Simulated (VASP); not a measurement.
V, 1 atom in the cell. It takes space group Im-3m (No. 229, cubic). The conventional cell has a = 2.997 Å, b = 2.997 Å, c = 2.997 Å, α = 90.00°, β = 90.00°, γ = 90.00°. Within 3.4 Å of V (site symmetry m-3m) lie 14 V at 2.60 to 3.00 Å. 

* Program: VASP 6.6.1
* Task: single point
* Functional: PBE
* Potentials or basis: VASP PAW PBE potentials, release 64 (V_sv)
* Cutoff: 500 eV
* k mesh: 20 × 20 × 20
* Occupations: gaussian, width 0.1 eV
* Spin: no spin polarisation
* Dipole correction: no
* Further INCAR settings: ALGO = Normal; EDIFF = 1e-06; NBANDS = 12

Potentials or basis: VASP PAW PBE potentials, release 64 (V_sv).

The run is started by

```bash
$ cat potpaw_PBE.64/V_sv/POTCAR > POTCAR
$ mpirun -np 1 vasp_std > vasp.out
```

Hardware: 1 thread of Intel Xeon 8481C (shared host).

How long does it take, and how much memory?

Run time: 24 s on 1 thread of Intel Xeon 8481C (shared host), peak memory 0.15 GiB. Counts: scf iterations 11, k points 256.
